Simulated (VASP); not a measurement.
Write the native input for VASP 6.6.1 that does the following.

* Task: relaxation of cell and atoms
* Functional: BLYP
* Dispersion: D3(BJ)
* Potentials or basis: VASP PAW PBE potentials, release 64 (Pb_d, S)
* Cutoff: 600 eV
* k mesh: 7 × 7 × 6
* Occupations: fermi-dirac, width 0.05 eV
* Spin: no spin polarisation
* Dipole correction: no
* Further INCAR settings: ALGO = Normal; EDIFF = 1e-06; IBRION = 2; EDIFFG = -0.01; NSW = 60; ISIF = 3

The structure of PbS lies in POSCAR:

```
PbS
1.0
    2.0799526950     -5.9912968650      0.0000000000
    2.0799526950      5.9912968650      0.0000000000
    0.0000000000      0.0000000000      4.2793209400
Pb S
2 2
Direct
    0.1305633500      0.8694366500      0.2500000000
    0.8694366500      0.1305633500      0.7500000000
    0.3547970900      0.6452029100      0.2500000000
    0.6452029100      0.3547970900      0.7500000000
```

The input as run:

INCAR

```
SYSTEM = PbS
  PREC = Accurate
  ENCUT = 600
  EDIFF = 1E-6
  ISMEAR = -1
  SIGMA = 0.05
  LREAL = .FALSE.
  LASPH = .TRUE.
  NELM = 80
  ALGO = Normal
  ISIF = 3
  LWAVE = .FALSE.
  LCHARG = .FALSE.
  GGA = B5
  ALDAX = 1.0
  AGGAX = 1.0
  AGGAC = 1.0
  ALDAC = 0.0
  IVDW = 12
  VDW_S6 = 1.0
  VDW_S8 = 2.6996
  VDW_A1 = 0.4298
  VDW_A2 = 4.2359
  IBRION = 2
  NSW = 60
  EDIFFG = -0.01
```

KPOINTS

```
Automatic mesh
0
G
  7 7 6
  0 0 0
```

Potentials or basis: VASP PAW PBE potentials, release 64 (Pb_d, S).

The run is started by

```console
$ cat potpaw_PBE.64/Pb_d/POTCAR potpaw_PBE.64/S/POTCAR > POTCAR
$ mpirun -np 1 vasp_std > vasp.out
```

It gave:

```yaml
Relaxed_volume: 25.98 Å³/atom
Relaxed_cell: a = 6.205 Å, b = 6.205 Å, c = 4.300 Å, α = 90.00°, β = 90.00°, γ = 141.13°
Space_group_after_relaxing_to_0.1_Å: Cmcm (No. 63)
Energy_gained_by_relaxing: 5.5 meV/atom
Ionic_steps: 16
Pressure_after_relaxing: 0.0 GPa
Largest_force_after_relaxing: 0.005 eV/Å
Band_gap_on_the_k_mesh: 1.27 eV (least direct gap 1.38 eV)
Dispersion_energy_per_atom: -0.814 eV
```

Caveat: the PAW data sets were made with another functional, which shifts forces and pressure a little; spin-orbit coupling is left out, which moves the levels of the heavy elements.

Wall time 24 min on 1 thread of Intel(R) Xeon(R) 6975P-C (Granite Rapids), on a shared host, peak memory 0.43 GiB.
